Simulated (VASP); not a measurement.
# HoZnO2 (P4/mmm) in VASP: relaxation of cell and atoms with PBE

Aim: the relaxation of cell and atoms of HoZnO2 with PBE.

Everything below comes from runs of VASP 6.6.1. Logs are shortened: lines on timing, memory, paths and dates and some standing lists are left out, and cuts for length are marked.

### 1 The cell of the first run

The structure is tetragonal, space group P4/mmm (No. 123). The conventional cell has a = 3.416 Å, b = 3.416 Å, c = 4.680 Å, α = 90.00°, β = 90.00°, γ = 90.00°. Within 3.1 Å of Ho (site symmetry 4/mmm) lie 6 O at 2.34 to 2.42 Å. Within 3.1 Å of Zn (site symmetry 4/mmm) lie 6 O at 2.34 to 2.42 Å. Within 3.1 Å of O (site symmetry 4/mmm) lie 2 Zn at 2.34 Å and 4 Ho at 2.42 Å. Within 3.1 Å of O (site symmetry 4/mmm) lie 2 Ho at 2.34 Å and 4 Zn at 2.42 Å.

The cell was generated, and may not be a known phase.

### 2 Relaxation of cell and atoms, PBE

The input, INCAR:

```
ALGO = All
EDIFF = 1E-7
EDIFFG = -0.04
ENCUT = 800
GGA = PE
GGA_COMPAT = F
IBRION = 2
ISEARCH = 1
ISIF = 3
ISMEAR = 0
KPAR = 4
LASPH = T
LCHARG = F
LMAXMIX = 6
LREAL = F
LWAVE = F
NELM = 300
NELMIN = 4
NSW = 90
PREC = Accurate
SIGMA = 0.1
```

The input, KPOINTS:

```
k-points
0
Gamma
  6 6 4
```

The input, POSCAR:

```
HoZnO2
1.0
    3.4163372600      0.0000000000      0.0000000000
    0.0000000000      3.4163372600      0.0000000000
    0.0000000000      0.0000000000      4.6800927600
Ho Zn O
1 1 2
Direct
    0.5000000000      0.5000000000      0.5000000000
    0.0000000000      0.0000000000      0.0000000000
    0.0000000000      0.0000000000      0.5000000000
    0.5000000000      0.5000000000      0.0000000000
```

Potentials or basis: VASP PAW PBE potentials, release 64 (Ho, Zn, O).

The run is started by

```bash
cat potpaw_PBE.64/Ho/POTCAR potpaw_PBE.64/Zn/POTCAR potpaw_PBE.64/O/POTCAR > POTCAR
mpirun -np 4 vasp_std > vasp.out
```

OUTCAR:

```text
EDIFF = 1E-7
   EDIFFG = -0.04
   ENCUT = 800
   GGA = PE
   IBRION = 2
   ISIF = 3
   ISMEAR = 0
   LASPH = T
   LREAL = F
   NELM = 300
   NELMIN = 4
   NSW = 90
   PREC = Accurate

 ion  position               nearest neighbor table
   1  0.500  0.500  0.500-   4 2.34   4 2.34   3 2.42   3 2.42   3 2.42   3 2.42   2 3.36   2 3.36
                             2 3.36   2 3.36   2 3.36   2 3.36   2 3.36   2 3.36
   2  0.000  0.000  0.000-   3 2.34   3 2.34   4 2.42   4 2.42   4 2.42   4 2.42   1 3.36   1 3.36
                             1 3.36   1 3.36   1 3.36   1 3.36   1 3.36   1 3.36
   3  0.000  0.000  0.500-   2 2.34   2 2.34   1 2.42   1 2.42   1 2.42   1 2.42
   4  0.500  0.500  0.000-   1 2.34   1 2.34   2 2.42   2 2.42   2 2.42   2 2.42

  LATTYP: Found a simple tetragonal cell.
 ALAT       =     3.4163372600
 C/A-ratio  =     1.3699153227

  Lattice vectors:

 A1 = (   3.4163372600,   0.0000000000,   0.0000000000)
 A2 = (   0.0000000000,   3.4163372600,   0.0000000000)
 A3 = (   0.0000000000,   0.0000000000,   4.6800927600)

Analysis of symmetry for initial positions (statically):
=====================================================================
 Subroutine PRICEL returns:
 Original cell was already a primitive cell.

 Routine SETGRP: Setting up the symmetry group for a
 simple tetragonal supercell.

 Subroutine GETGRP returns: Found 16 space group operations
 (whereof 16 operations were pure point group operations)
 out of a pool of 16 trial point group operations.

The static configuration has the point symmetry D_4h.

Analysis of symmetry for dynamics (positions and initial velocities):
=====================================================================
 Subroutine PRICEL returns:
 Original cell was already a primitive cell.

 Routine SETGRP: Setting up the symmetry group for a
 simple tetragonal supercell.

 Subroutine GETGRP returns: Found 16 space group operations
 (whereof 16 operations were pure point group operations)
 out of a pool of 16 trial point group operations.

The dynamic configuration has the point symmetry D_4h.

 Subroutine INISYM returns: Found 16 space group operations
 (whereof 16 operations are pure point group operations),
 and found     1 'primitive' translations

----------------------------------------------------------------------------------------

                                     Primitive cell

  volume of cell :      54.6230

  direct lattice vectors                    reciprocal lattice vectors
     3.416337260  0.000000000  0.000000000     0.292711148  0.000000000  0.000000000
     0.000000000  3.416337260  0.000000000     0.000000000  0.292711148  0.000000000
     0.000000000  0.000000000  4.680092760     0.000000000  0.000000000  0.213670979

  length of vectors
     3.416337260  3.416337260  4.680092760     0.292711148  0.292711148  0.213670979

  position of ions in fractional coordinates (direct lattice)
     0.500000000  0.500000000  0.500000000
     0.000000000  0.000000000  0.000000000
     0.000000000  0.000000000  0.500000000
     0.500000000  0.500000000  0.000000000

  ion indices of the primitive-cell ions
   primitive index   ion index
                 1           1
                 2           2
                 3           3
                 4           4

----------------------------------------------------------------------------------------

 KPOINTS: k-points

Automatic generation of k-mesh.
 Grid dimensions read from file:
 generate k-points for:    6    6    4

 Generating k-lattice:

  Cartesian coordinates                     Fractional coordinates (reciprocal lattice)
     0.048785191  0.000000000  0.000000000     0.166666667  0.000000000  0.000000000
     0.000000000  0.048785191  0.000000000     0.000000000  0.166666667  0.000000000
     0.000000000  0.000000000  0.053417745     0.000000000  0.000000000  0.250000000

  Length of vectors
     0.048785191  0.048785191  0.053417745

  Shift w.r.t. Gamma in fractional coordinates (k-lattice)
     0.000000000  0.000000000  0.000000000

 Subroutine IBZKPT returns following result:
 ===========================================

 Found     30 irreducible k-points:

 Following reciprocal coordinates:
            Coordinates               Weight
  0.000000  0.000000  0.000000      1.000000
  0.166667  0.000000  0.000000      4.000000
  0.333333  0.000000  0.000000      4.000000
  0.500000  0.000000  0.000000      2.000000
  0.166667  0.166667  0.000000      4.000000
  0.333333  0.166667  0.000000      8.000000
[... 16 lines left out ...]
  0.333333  0.000000  0.500000      4.000000
  0.500000  0.000000  0.500000      2.000000
 [... further k-points ...]
   k-points           NKPTS =     30   k-points in BZ     NKDIM =     30   number of bands    NBANDS=     27
   number of dos      NEDOS =    301   number of ions     NIONS =      4
   total plane-waves  NPLWV =  49152
   dimension x,y,z NGX =    32 NGY =   32 NGZ =   48
   dimension x,y,z NGXF=    64 NGYF=   64 NGZF=   96
   ions per type =               1   1   2
   NGX,Y,Z   is equivalent  to a cutoff of  15.57, 15.57, 17.05 a.u.
   NGXF,Y,Z  is equivalent  to a cutoff of  31.14, 31.14, 34.10 a.u.
 SYSTEM =  unknown system
   PREC   = accura    normal or accurate (medium, high low for compatibility)
   ISTART =      0    job   : 0-new  1-cont  2-samecut
   ICHARG =      2    charge: 1-file 2-atom 10-const
   ISPIN  =      1    spin polarized calculation?
   LNONCOLLINEAR =      F non collinear calculations
   LSORBIT =      F    spin-orbit coupling
   LASPH  =      T    aspherical Exc in radial PAW
   ENCUT  =  800.0 eV  58.80 Ry    7.67 a.u.   7.88  7.88 10.79*2*pi/ulx,y,z
   NELM   =    300;   NELMIN=  4; NELMDL= -5     # of ELM steps
   EDIFF  = 0.1E-06   stopping-criterion for ELM
   LREAL  =      F    real-space projection
   EDIFFG = -.4E-01   stopping-criterion for IOM
   NSW    =     90    number of steps for IOM
   IBRION =      2    ionic relax: 0-MD 1-quasi-New 2-CG
   NFREE  =      1    steps in history (QN), initial steepest desc. (CG)
   ISIF   =      3    stress and relaxation
   ISYM   =      2    0-nonsym 1-usesym 2-fastsym
   POTIM  = 0.5000    time-step for ionic-motion
   TEBEG  =    0.0;   TEEND  =   0.0 temperature during run
   PSTRESS=    0.0 pullay stress
   NELECT =      45.0000    total number of electrons
   NUPDOWN=      -1.0000    fix difference up-down
   EMIN   =  10.00;   EMAX   =-10.00  energy-range for DOS
   EFERMI =   0.00;   METHOD = LEGACY
   ISMEAR =     0;   SIGMA  =   0.10  broadening in eV -4-tet -1-fermi 0-gaus
   EFERMI_NEDOS =   21; number of points for ismear=-14 and -15
   IALGO  =     58    algorithm
   IMIX   =      4    mixing-type and parameters
     AMIX     =   0.40;   BMIX     =  1.00
     AMIX_MAG =   1.60;   BMIX_MAG =  1.00
  volume/ion in A,a.u.               =      13.66        92.15
  Fermi-wavevector in a.u.,A,eV,Ry     =   1.534689  2.900142 32.045395  2.355270
  Thomas-Fermi vector in A             =   2.641582
   LORBIT       =      0    0 simple, 1 ext, 2 COOP (PROOUT), +10 PAW based schemes
   GGA     = PE    functional components
   LHFCALC =     F    Hartree Fock is set to
   AEXX    =    0.0000 exact exchange contribution
   IVDW    =     0    specifies the selected vdW correction
   LEPSILON=     F    determine dielectric tensor
   LRPA    =     F    only Hartree local field effects (RPA)
 conjugate gradient relaxation of ions
 non-spin polarized calculation
 Gauss-broadening in eV      SIGMA  =   0.10
  energy-cutoff  :      800.00
  volume of cell :       54.62
 maximum number of plane-waves:      2840
 NGX is ok and might be reduce to    32

--------------------------------------- Ionic step        1  -------------------------------------------

 number of electron      44.9999986 magnetization

 Free energy of the ion-electron system (eV)
  ---------------------------------------------------
  ext. energy  EPLUGINS =         0.00000000
  ---------------------------------------------------
  free energy    TOTEN  =       -23.06938355 eV

  energy without entropy =      -22.86704254  energy(sigma->0) =      -22.96821304

 E-fermi :   4.0350     XC(G=0): -11.3185

 val. band max:        4.0339160935   @ k =   0.5000   0.5000   0.2500
 cond. band min:       4.0359280513   @ k =   0.3333   0.0000   0.2500
 fundamental gap:      0.0020119578
 Fermi energy:         4.0349983703

 k-point     1 :       0.0000    0.0000    0.0000
  band No.  band energies     occupation
      1     -42.5035      2.00000
      2     -17.9854      2.00000
      3     -17.6830      2.00000
      4     -17.6830      2.00000
      5     -15.3511      2.00000
      6     -14.8192      2.00000
[... 746 lines left out ...]
  energy  without entropy=      -22.8670416209  energy(sigma->0) =      -22.96821259

--------------------------------------- Ionic step        2  -------------------------------------------

 number of electron      45.0000006 magnetization

------------------------ aborting loop EDIFF was not reached (unconverged)  ----------------------------

  FORCE on cell =-STRESS in cart. coord.  units (eV):
  Direction    XX          YY          ZZ          XY          YZ          ZX
  --------------------------------------------------------------------------------------
  -------------------------------------------------------------------------------------
  Total        0.2555642      0.2555642      1.0539782      0.0000000      0.0000000      0.0000000
  in kB        7.9091824      7.9091824     32.6184373      0.0000000      0.0000000      0.0000000
  external PRESSURE =      16.1456007 kB  Pullay stress =       0.0000000 kB

 VOLUME and BASIS-vectors are now :
 -----------------------------------------------------------------------------
  energy-cutoff  :      800.00
  volume of cell :       51.77
      direct lattice vectors                 reciprocal lattice vectors
     3.346311399  0.000000000  0.000000000     0.298836504  0.000000000 -0.000000000
     0.000000000  3.346311399  0.000000000    -0.000000000  0.298836504  0.000000000
     0.000000000 -0.000000000  4.623239166    -0.000000000 -0.000000000  0.216298566
[... 90 lines left out ...]
  energy  without entropy=      -22.9125005441  energy(sigma->0) =      -23.00940766

--------------------------------------- Ionic step        5  -------------------------------------------

 number of electron      45.0000011 magnetization

 Free energy of the ion-electron system (eV)
  ---------------------------------------------------
  ext. energy  EPLUGINS =         0.00000000
  ---------------------------------------------------
  free energy    TOTEN  =       -23.10826102 eV

  energy without entropy =      -22.91423091  energy(sigma->0) =      -23.01124596

 E-fermi :   4.4451     XC(G=0): -11.5603

 val. band max:        4.4437983068   @ k =   0.3333   0.1667   0.2500
 cond. band min:       4.4474126625   @ k =   0.3333   0.1667   0.0000
 fundamental gap:      0.0036143557
 Fermi energy:         4.4450867427

 k-point     1 :       0.0000    0.0000    0.0000
  band No.  band energies     occupation
      1     -42.0950      2.00000
      2     -17.6216      2.00000
      3     -17.2499      2.00000
      4     -17.2499      2.00000
      5     -15.2561      2.00000
      6     -14.7310      2.00000
[... 742 lines left out ...]
  FREE ENERGIE OF THE ION-ELECTRON SYSTEM (eV)
  ---------------------------------------------------
  free  energy   TOTEN  =       -23.1082610184 eV

  energy  without entropy=      -22.9142302157  energy(sigma->0) =      -23.01124562

 reached required accuracy - stopping structural energy minimisation
```

It took 17 min on 4 MPI ranks of Intel Xeon Platinum 8259CL at 2.50GHz (Skylake/Cascade Lake), shared host; peak memory 0.36 GiB.

Results:

- Free energy: -23.1083 eV
- Relaxed volume: 13.08 Å³/atom
- Relaxed cell: a = 3.336 Å, b = 3.336 Å, c = 4.699 Å, α = 90.00°, β = 90.00°, γ = 90.00°
- Space group after relaxing (to 0.1 Å): P4/mmm (No. 123)
- Energy gained by relaxing: 9.7 meV/atom
- Ionic steps: 5
- Pressure after relaxing: 0.2 GPa
- Band gap on the k mesh: zero (an odd number of electrons rules out a gap without spin polarisation)

Stress tensor (GPa, compression positive):
```
0.11 0.00 0.00
0.00 0.11 0.00
0.00 0.00 0.32
```

The path:
| step | energy change (eV) | largest force (eV/Å) | pressure (GPa) | volume (Å³) |
| --- | --- | --- | --- | --- |
| 1 | 0.0000 | 0.0000 | -4.31 | 54.62 |
| 2 | -0.0305 | 0.0000 | 1.61 | 51.77 |
| 3 | -0.0330 | 0.0000 | 0.25 | 52.36 |
| 4 | -0.0369 | 0.0000 | 0.18 | 52.34 |
| 5 | -0.0389 | 0.0000 | 0.18 | 52.31 |

Final structure:
```yaml
crystal:
  lattice:
    - [3.33634, 0.00000, 0.00000]
    - [0.00000, 3.33634, 0.00000]
    - [0.00000, 0.00000, 4.69926]
  atoms:
    - { symbol: Ho, position: [0.50000, 0.50000, 0.50000] }
    - { symbol: Zn, position: [0.00000, 0.00000, 0.00000] }
    - { symbol: O, position: [0.00000, 0.00000, 0.50000] }
    - { symbol: O, position: [0.50000, 0.50000, 0.00000] }
```

Caveat: spin-orbit coupling is left out, which moves the levels of the heavy elements; an odd number of electrons without spin polarisation forces a metal; a magnetic or distorted state may lie lower; the run has no spin polarisation; semilocal functionals describe open f shells poorly, which spoils levels, moments and volumes. With open d or f shells a metallic result of PBE can be an artefact of self-interaction; +U or a hybrid may open a gap.
